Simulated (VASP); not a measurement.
# ZnB15As16 (a cell with a defect) in VASP: settings compared

Aim: see how the results for ZnB15As16 (a cell with a defect) move with the level of theory and the settings. Levels: LDA, PBE. Tasks: single point.

All numbers are computed with VASP 6.6.1; they aren't measurements. Logs are shortened: lines on timing, memory, paths and dates and some standing lists are left out, and cuts for length are marked.

## 1. The cell of the first run

The cell holds a defect, 32 atoms: a = 8.330 Å, b = 8.330 Å, c = 8.330 Å, α = 109.47°, β = 109.47°, γ = 109.47°.

## 2. Single point, LDA

INCAR

```
SYSTEM = ZnB15As16
  PREC = Accurate
  ENCUT = 420
  EDIFF = 1E-6
  ISMEAR = -1
  SIGMA = 0.01
  LREAL = Auto
  LASPH = .True.
  NELM = 120
  ALGO = Normal
  ISIF = 2
  LWAVE = .False.
  LCHARG = .True.
  GGA = CA
  LELF = .True.
  LVHAR = .True.
  NELECT = 138.0
  NBANDS = 90
  GGA_COMPAT = .False.
```

KPOINTS

```
Automatic mesh
0
Gamma
  1 1 1
  0.25 0.25 0.25
```

POSCAR

```
ZnB15As16
1.0
   -4.8093417967      4.8093417967     -4.8093417967
    4.8093417967      4.8093417967      4.8093417967
    4.8093417967     -4.8093417967     -4.8093417967
B Zn As
15 1 16
Direct
   -0.0012699517      0.0002231587      0.7494643768
   -0.0090740972      0.2441203163      0.4933629388
   -0.0012719794      0.5002174129      0.2494673401
    0.0065239102      0.7519183392      0.0011641455
    0.2426331391     -0.0075823418      0.4933648109
    0.2426280283      0.2441256064      0.2416592514
    0.2470289562      0.5002249859      0.0055666515
    0.2470270982      0.7563251774      0.7494679131
    0.4987319775      0.0002207249      0.2494624107
    0.4987285891      0.2485255194      0.0055665947
    0.4987378967      0.7563233300      0.4977699453
    0.7504290818      0.0080191986      0.0011594288
    0.7548342186      0.2485194305      0.7494660561
    0.7548285407      0.5002203272      0.4977644654
    0.7504382798      0.7519257661      0.2572697319
    0.4987152516      0.5002016691      0.7494548236
   -0.0033926906     -0.0019010344     -0.0052785883
    0.0008542634      0.2476024445      0.7494647422
    0.0008520181      0.5002223883      0.4968494014
   -0.0033900960      0.7454748065      0.2473437950
    0.2461083280      0.0023471857      0.7494667457
    0.2246681986      0.2261584593      0.4754009475
    0.2461127416      0.5002286786      0.2515900260
    0.2534691871      0.7528432742      0.0020851046
    0.4987377243      0.0023421587      0.4968459642
    0.4987286778      0.2476004162      0.2515867306
    0.4987344154      0.5002282609      0.0235223770
    0.4987255375      0.7742643402      0.7494649253
    0.7439911612     -0.0019004807      0.2473411671
    0.7513475599      0.2549620190      0.0020819440
    0.7727760059      0.5002167383      0.7494613241
    0.7513551860      0.7528424542      0.5042098572
```

Potentials or basis: VASP PAW LDA potentials, release 64 (B, Zn, As).

On the command line:

```sh
$ cat potpaw_LDA.64/B/POTCAR potpaw_LDA.64/Zn/POTCAR potpaw_LDA.64/As/POTCAR > POTCAR
$ mpirun -np 1 vasp_std > vasp.out
```

OUTCAR:

```text
SYSTEM = ZnB15As16
   PREC = Accurate
   ENCUT = 420
   EDIFF = 1E-6
   ISMEAR = -1
   LREAL = Auto
   LASPH = .True.
   NELM = 120
   ISIF = 2
   GGA = CA
   NELECT = 138.0

 ion  position               nearest neighbor table
   1  0.999  0.000  0.749-  21 2.05  32 2.05  18 2.05  17 2.05
   2  0.991  0.244  0.493-  22 2.05  29 2.05  19 2.10  18 2.10
   3  0.999  0.500  0.249-  20 2.05  19 2.05  23 2.05  30 2.05
   4  0.007  0.752  0.001-  31 2.05  24 2.05  20 2.10  17 2.10
   5  0.243  0.992  0.493-  22 2.05  20 2.05  21 2.10  25 2.10
   6  0.243  0.244  0.242-  22 2.05  17 2.05  23 2.10  26 2.10
[... 24 lines left out ...]
  31  0.773  0.500  0.749-  14 2.05   4 2.05  13 2.05  16 2.28
  32  0.751  0.753  0.504-  15 2.05   1 2.05  11 2.10  14 2.10

  LATTYP: Found a body centered cubic cell.
 ALAT       =     9.6186835934

  Lattice vectors:

 A1 = (  -4.8093417967,   4.8093417967,  -4.8093417967)
 A2 = (   4.8093417967,   4.8093417967,   4.8093417967)
 A3 = (   4.8093417967,  -4.8093417967,  -4.8093417967)

Analysis of symmetry for initial positions (statically):
=====================================================================
 Subroutine PRICEL returns:
 Original cell was already a primitive cell.

 Routine SETGRP: Setting up the symmetry group for a
 body centered cubic supercell.

 Subroutine GETGRP returns: Found  1 space group operations
 (whereof  1 operations were pure point group operations)
 out of a pool of 48 trial point group operations.

The static configuration has the point symmetry C_1 .

Analysis of symmetry for dynamics (positions and initial velocities):
=====================================================================
 Subroutine PRICEL returns:
 Original cell was already a primitive cell.

 Routine SETGRP: Setting up the symmetry group for a
 body centered cubic supercell.

 Subroutine GETGRP returns: Found  1 space group operations
 (whereof  1 operations were pure point group operations)
 out of a pool of 48 trial point group operations.

The dynamic configuration has the point symmetry C_1 .

 Subroutine INISYM returns: Found  1 space group operations
 (whereof  1 operations are pure point group operations),
 and found     1 'primitive' translations

----------------------------------------------------------------------------------------

[... 132 lines left out ...]
   IBRION =     -1    ionic relax: 0-MD 1-quasi-New 2-CG
   NFREE  =      0    steps in history (QN), initial steepest desc. (CG)
   ISIF   =      2    stress and relaxation
   ISYM   =      2    0-nonsym 1-usesym 2-fastsym
   POTIM  = 0.5000    time-step for ionic-motion
   TEBEG  =    0.0;   TEEND  =   0.0 temperature during run
   PSTRESS=    0.0 pullay stress
   NELECT =     138.0000    total number of electrons
   NUPDOWN=      -1.0000    fix difference up-down
   EMIN   =  10.00;   EMAX   =-10.00  energy-range for DOS
   EFERMI =   0.00;   METHOD = LEGACY
   ISMEAR =    -1;   SIGMA  =   0.01  broadening in eV -4-tet -1-fermi 0-gaus
   EFERMI_NEDOS =   21; number of points for ismear=-14 and -15
   IALGO  =     38    algorithm
   IMIX   =      4    mixing-type and parameters
     AMIX     =   0.40;   BMIX     =  1.00
     AMIX_MAG =   1.60;   BMIX_MAG =  1.00
  volume/ion in A,a.u.               =      13.90        93.83
  Fermi-wavevector in a.u.,A,eV,Ry     =   1.108142  2.094085 16.707675  1.227979
  Thomas-Fermi vector in A             =   2.244666
   LORBIT       =      0    0 simple, 1 ext, 2 COOP (PROOUT), +10 PAW based schemes
   GGA     = CA    functional components
   LHFCALC =     F    Hartree Fock is set to
   AEXX    =    0.0000 exact exchange contribution
   IVDW    =     0    specifies the selected vdW correction
   LEPSILON=     F    determine dielectric tensor
   LRPA    =     F    only Hartree local field effects (RPA)
 non-spin polarized calculation
  energy-cutoff  :      420.00
  volume of cell :      444.96
 maximum number of plane-waves:      8676
 NGX is ok and might be reduce to    56
   NGX = 27   NGY = 27   NGZ = 27

 number of electron     137.9999975 magnetization

 Free energy of the ion-electron system (eV)
  ---------------------------------------------------
  ext. energy  EPLUGINS =         0.00000000
  ---------------------------------------------------
  free energy    TOTEN  =      -191.47571271 eV

  energy without entropy =     -191.47571271  energy(sigma->0) =     -191.47571271

 E-fermi :   5.8877     XC(G=0): -10.8015

 val. band max:        5.6100838121   @ k =   0.2500   0.2500   0.2500
 cond. band min:       8.0756328510   @ k =   0.2500   0.2500   0.2500
 fundamental gap:      2.4655490389
 Fermi energy:         5.8877252908

 k-point     1 :       0.2500    0.2500    0.2500
  band No.  band energies     occupation
      1      -8.4131      2.00000
      2      -8.4130      2.00000
      3      -8.4130      2.00000
      4      -8.0366      2.00000
      5      -6.2372      2.00000
      6      -6.2372      2.00000
[... 73 lines left out ...]
     80       8.5781      0.00000
     81       8.5781      0.00000
 [bands above 81 left out]

------------------------ aborting loop because EDIFF is reached ----------------------------------------

  FORCE on cell =-STRESS in cart. coord.  units (eV):
  Direction    XX          YY          ZZ          XY          YZ          ZX
  --------------------------------------------------------------------------------------
  -------------------------------------------------------------------------------------
  Total        7.0834282      7.0805938      7.0983943     -0.0004747     -0.0040304      0.0020411
  in kB       25.5056948     25.4954887     25.5595839     -0.0017092     -0.0145125      0.0073494
  external PRESSURE =      25.5202558 kB  Pullay stress =       0.0000000 kB

 VOLUME and BASIS-vectors are now :
 -----------------------------------------------------------------------------
  energy-cutoff  :      420.00
  volume of cell :      444.96
      direct lattice vectors                 reciprocal lattice vectors
    -4.809341797  4.809341797 -4.809341797     0.000000000  0.103964330 -0.103964330
     4.809341797  4.809341797  4.809341797     0.103964330  0.103964330  0.000000000
     4.809341797 -4.809341797 -4.809341797     0.103964330  0.000000000 -0.103964330

 POSITION                                       TOTAL-FORCE (eV/Angst)
 -----------------------------------------------------------------------------------
     -1.19773      1.19988     -8.40659        -0.000318     -0.000085     -0.000723
     -1.21889      3.56701     -5.96439        -0.018508      0.002708     -0.003298
     -1.19773      6.00917     -3.59728        -0.000380      0.000287     -0.000449
      3.59046      3.64201      3.57926        -0.018684     -0.002509      0.002349
      5.97873      3.56702      1.23321         0.002180      0.002734      0.018564
      1.16942      1.17874     -1.15502         0.002008     -0.018759     -0.003400
[... 24 lines left out ...]
      2.29358      2.51784     -4.91525         0.079597     -0.081195      0.077237
      2.43207      4.80928     -2.41776        -0.004028      0.020266      0.012118
 -----------------------------------------------------------------------------------
    total drift:                                0.006628     -0.002306      0.006640

  FREE ENERGIE OF THE ION-ELECTRON SYSTEM (eV)
  ---------------------------------------------------
  free  energy   TOTEN  =      -191.4757127127 eV

  energy  without entropy=     -191.4757127127  energy(sigma->0) =     -191.47571271
```

It took 2.2 min on 1 thread of Intel Xeon 8481C, shared host; peak memory 0.33 GiB.

Results:

- Free energy: -191.4757 eV
- Largest force: 0.137 eV/Å

Forces on the atoms (eV/Å):
```
B    0.000  0.000 -0.001
B   -0.019  0.003 -0.003
B    0.000  0.000  0.000
B   -0.019 -0.003  0.002
B    0.002  0.003  0.019
B    0.002 -0.019 -0.003
B   -0.003  0.003 -0.019
B   -0.003  0.018 -0.003
B    0.000  0.000 -0.001
B    0.018  0.003  0.002
B    0.018 -0.003 -0.003
B   -0.003 -0.003  0.018
B    0.003  0.019  0.003
B    0.002 -0.003 -0.019
B   -0.003 -0.019  0.003
Zn   0.000  0.001 -0.002
As   0.007  0.020 -0.006
As   0.007 -0.022  0.009
As   0.008 -0.005  0.020
As   0.008  0.005 -0.022
As  -0.010 -0.020 -0.009
As   0.077  0.078 -0.077
As  -0.008  0.010  0.019
As   0.021 -0.005  0.009
As  -0.021 -0.011 -0.006
As  -0.018  0.004  0.012
As  -0.081  0.077  0.077
As  -0.078 -0.076 -0.078
As   0.021  0.013 -0.009
As  -0.005 -0.008 -0.022
As   0.080 -0.081  0.077
As  -0.004  0.020  0.012
```

Caveat: the k points lie up to 0.92 Å⁻¹ apart, too coarse for converged energies, forces and pressures; the cell carries a net charge on a neutralising background, which shifts energy and pressure; the cell is charged against a uniform background, so pressure and absolute levels hang on convention.

## 3. Single point, PBE

INCAR

```
  PREC = Accurate
  ENCUT = 420
  EDIFF = 1E-6
  ISMEAR = -1
  SIGMA = 0.01
  LREAL = Auto
  LASPH = T
  NELM = 120
  ALGO = Normal
  ISIF = 2
  LWAVE = F
  LCHARG = T
  GGA = PE
  LELF = T
  LVHAR = T
  NELECT = 138.0
  NBANDS = 90
  GGA_COMPAT = F
```

KPOINTS is that of step 2.

POSCAR is that of step 2.

Potentials or basis: VASP PAW PBE potentials, release 64 (B, Zn, As).

On the command line:

```sh
$ cat potpaw_PBE.64/B/POTCAR potpaw_PBE.64/Zn/POTCAR potpaw_PBE.64/As/POTCAR > POTCAR
$ mpirun -np 1 vasp_std > vasp.out
```

Wall time 3.8 min (1 thread of Intel Xeon 8481C, shared host); peak memory 0.41 GiB.

The run converged. Its results:

```
Free energy   : -167.0521 eV
Largest force : 0.017 eV/Å
```

Forces in eV/Å, atoms in the order of the input:
```
B    0.000  0.000 -0.001
B    0.016 -0.003  0.003
B    0.000  0.000 -0.001
B    0.015  0.003 -0.004
B   -0.004 -0.003 -0.015
B   -0.004  0.015  0.003
B    0.003 -0.003  0.015
B    0.003 -0.016  0.003
B    0.000  0.000 -0.001
B   -0.016 -0.003 -0.004
B   -0.016  0.003  0.003
B    0.003  0.003 -0.016
B   -0.003 -0.016 -0.003
B   -0.004  0.003  0.015
B    0.003  0.015 -0.003
Zn   0.000  0.001 -0.002
As   0.004 -0.013 -0.002
As   0.004  0.011  0.005
As   0.004 -0.001 -0.013
As   0.004  0.001  0.011
As  -0.007  0.013 -0.005
As   0.005  0.006 -0.005
As  -0.004  0.007 -0.014
As  -0.012 -0.001  0.005
As   0.013 -0.007 -0.002
As   0.015  0.001  0.008
As  -0.009  0.005  0.004
As  -0.006 -0.004 -0.006
As  -0.012  0.009 -0.005
As  -0.001 -0.004  0.011
As   0.007 -0.009  0.005
As   0.000 -0.013  0.008
```

Levels at points of the mesh, in eV from the Fermi level:
| k point | band 66 | band 67 | band 68 | band 69 | band 70 | band 71 | band 72 | band 73 |
| --- | --- | --- | --- | --- | --- | --- | --- | --- |
| (0.25, 0.25, 0.25) | -1.17 | -0.29 | -0.29 | -0.29 | 2.23 | 2.23 | 2.23 | 2.32 |

Caveat: the k points lie up to 0.92 Å⁻¹ apart, too coarse for converged energies, forces and pressures; the cell carries a net charge on a neutralising background, which shifts energy and pressure; the cell is charged against a uniform background, so pressure and absolute levels hang on convention.
